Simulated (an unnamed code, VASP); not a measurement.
# One calculation of SrMgSO, two programs

```
Sr O Mg S
1.0
     3.67348    0.00000    0.00000
     0.00000    3.67348    0.00000
     0.00000    0.00000   10.38259
Sr O Mg S
2 2 2 2
Direct
  0.00000 0.00000 0.00454
  0.50000 0.50000 0.24565
  0.50000 0.50000 0.99176
  0.00000 0.00000 0.25842
  0.00000 0.00000 0.48118
  0.50000 0.50000 0.76900
  0.50000 0.50000 0.51206
  0.00000 0.00000 0.73812
```

Alike in both runs: functional PBE; k mesh 8 × 8 × 4; occupations gaussian, width 0.03 eV; no spin polarisation.

The unnamed code relaxed the structure, and its values are those at the end. VASP's run is a single point on that final structure, the one shown.

|  | VASP | unnamed code |
| --- | --- | --- |
| version | VASP 6.6.1 | unnamed code |
| potentials or method | VASP PAW PBE potentials, release 64 (Sr_sv, O, Mg, S), cutoff 520 eV | scalar-relativistic, plane waves, PAW |
| valence electrons in the cell | 48 | 64 |

```csv
,VASP,unnamed code,unnamed code less VASP
gap on the k mesh at the Fermi level (eV),2.78,2.80,+0.020
least direct gap on the mesh (eV),2.78,2.80,+0.020
rms of the force components (eV/Å),0.013,0.004,-0.0099
```

With one functional, cell and mesh, what is left measures potentials, basis and numerics. VASP's potentials hold 48 valence electrons a cell and the unnamed code's 64, so a difference there can come from the potentials and not from the codes.

Time and hardware:

|  | unnamed code | VASP |
| --- | --- | --- |
| wall time | 37 s | not given |
| run on | 4 threads | 1 core |
| processor | Arm Neoverse V1 | Intel Xeon 8259CL |
| launch command | `dft run input.yaml --threads 4 --pin off --max-ram 12288MiB --backend cpu --events-out ev --progress --plain --runs-dir out` | `mpirun -np 1 vasp_std > vasp.out` |

Each time is that of a single run on a host shared with other jobs, which can slow it. The unnamed code's time covers its whole relaxation, of 8 steps. The unnamed code was a development build. These times show the scale of the cost.
